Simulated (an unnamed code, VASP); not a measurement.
# Cs in VASP and in the unnamed code

File INCAR:

```
ALGO     = Normal         # electronic algorithm
EDIFF    = 1E-7           # SCF threshold, eV
ENCUT    = 520            # plane-wave cutoff, eV
GGA      = PS             # functional
ISIF     = 2              # what is computed and relaxed
ISMEAR   = -1             # smearing method
LASPH    = True           # aspherical terms in the spheres
LCHARG   = False          # write CHGCAR
LREAL    = False          # projectors in reciprocal space
LWAVE    = False          # write WAVECAR
NBANDS   = 26             # bands
NELM     = 100            # most SCF steps
PREC     = Accurate       # precision mode
SIGMA    = 0.1            # smearing width, eV
```

The input KPOINTS:

```
k-points
0
Gamma
  8 8 2
```

The input POSCAR:

```
Cs
1.0
    5.5254198669      0.0000000000      0.0000000000
   -2.7627099335      4.7851539713      0.0000000000
    0.0000000000      0.0000000000     18.0460212853
Cs
4
Direct
    0.0000000000      0.0000000000      0.0000000000
    0.0000000000      0.0000000000      0.5000000000
    0.3333333333      0.6666666667      0.2500000000
    0.6666666667      0.3333333333      0.7500000000
```

Input for the unnamed code:

```yaml
crystal:
  lattice:
    - [5.5254198669, 0.0, 0.0]
    - [-2.7627099335, 4.7851539713, 0.0]
    - [0.0, 0.0, 18.0460212853]
  atoms:
    - { symbol: Cs, position: [0.0, 0.0, 0.0] }
    - { symbol: Cs, position: [0.0, 0.0, 0.5] }
    - { symbol: Cs, position: [0.3333333333, 0.6666666667, 0.25] }
    - { symbol: Cs, position: [0.6666666667, 0.3333333333, 0.75] }
hamiltonian:
  xc: pbesol
  pseudopotentials:
    kind: paw
    paw:
      Cs: "pseudopotentials/Cs.paw"
basis:
  ecutwfc: 420
  fft_grid_basis: typed
kpoints:
  mp_grid: { grid: [8, 8, 2], shift: [0, 0, 0] }
magnetization:
  spin_polarized: false
scf:
  occupations: { method: fermi_dirac, width: 0.1 }
  lower_state_search: "off"
output:
  stress: true
```

Alike in both runs: task single point; functional PBEsol; k mesh 8 × 8 × 2; occupations fermi-dirac, width 0.1 eV; no spin polarisation.

```csv
,VASP,unnamed code
version,VASP 6.6.1,unnamed code
potentials or method,"VASP PAW PBE potentials, release 64 (Cs_sv)","plane waves (420 eV) with PAW, scalar-relativistic"
plane-wave cutoff (eV),520,420
valence electrons in the cell,36,36
```

|  | VASP | unnamed code | unnamed code less VASP |
| --- | --- | --- | --- |
| pressure (GPa) | -0.2 | -0.2 | +0.01 |

VASP's potentials were made for PBE, not for PBEsol, and the unnamed code warns of the same on its side.

Spin-orbit coupling is off throughout.

Run times:

- unnamed code: 7.7 s of wall time on 2 threads of an Intel Xeon Platinum 8375C (Ice Lake).

Each time is that of a single run on a host shared with other jobs, which can slow it. A run may also have computed things that aren't shown. The unnamed code was a development build.
